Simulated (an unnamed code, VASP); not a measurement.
# Ti3SiN: VASP beside the unnamed code

```xyz
5
Lattice="4.0802 0.0000 0.0000 0.0000 4.0802 0.0000 0.0000 0.0000 4.0802" Properties=species:S:1:pos:R:3 pbc="T T T"
Ti    2.0401    0.0000    0.0000
Ti    0.0000    2.0401    0.0000
Ti    0.0000    0.0000    2.0401
Si    2.0401    2.0401    2.0401
N     0.0000    0.0000    0.0000
```

Change from the starting cell: species swapped into the LuRu3C type (Pm-3m, No. 221).

Alike in both runs: functional PBE; k mesh 4 × 4 × 4; occupations gaussian, width 0.1 eV; collinear spin.

The unnamed code relaxed the structure, and its values are those at the end. VASP's run is a single point on that final structure, the one shown.

```csv
,VASP,unnamed code
version,VASP 6.6.1,unnamed code
potentials or method,"VASP PAW PBE potentials, release 64 (Ti_sv, Si, N)","scalar-relativistic, plane waves, PAW"
plane-wave cutoff (eV),520,420
valence electrons in the cell,45,45
```

```csv
,VASP,unnamed code,unnamed code less VASP
gap on the k mesh at the Fermi level (eV),none,none,-
pressure (GPa),0.2,0.0,-0.17
net moment per atom (μB),0.16,0.15,-0.010
size of the moment on the site where the two differ most (μB),0.20,0.14,-0.062
```

Site moments also hang on the region over which each program counts them. A gap of «none» marks a metal or a gap that the smearing closes. The unnamed code's warnings: seeded moment not kept.

The k mesh is coarse, so the values compare programs but aren't converged.

Run times:

- unnamed code: 46 s of wall time on 1 thread of an Arm Neoverse V1, started by `dft run input.yaml --threads 1 --pin off --max-ram 2048MiB --backend cpu --events-out ev --progress --plain --runs-dir out`.

Each run was timed once on a shared host, so it is rough. The unnamed code's time covers its whole relaxation, of 6 steps. The unnamed code was a development build. These times show the scale of the cost.
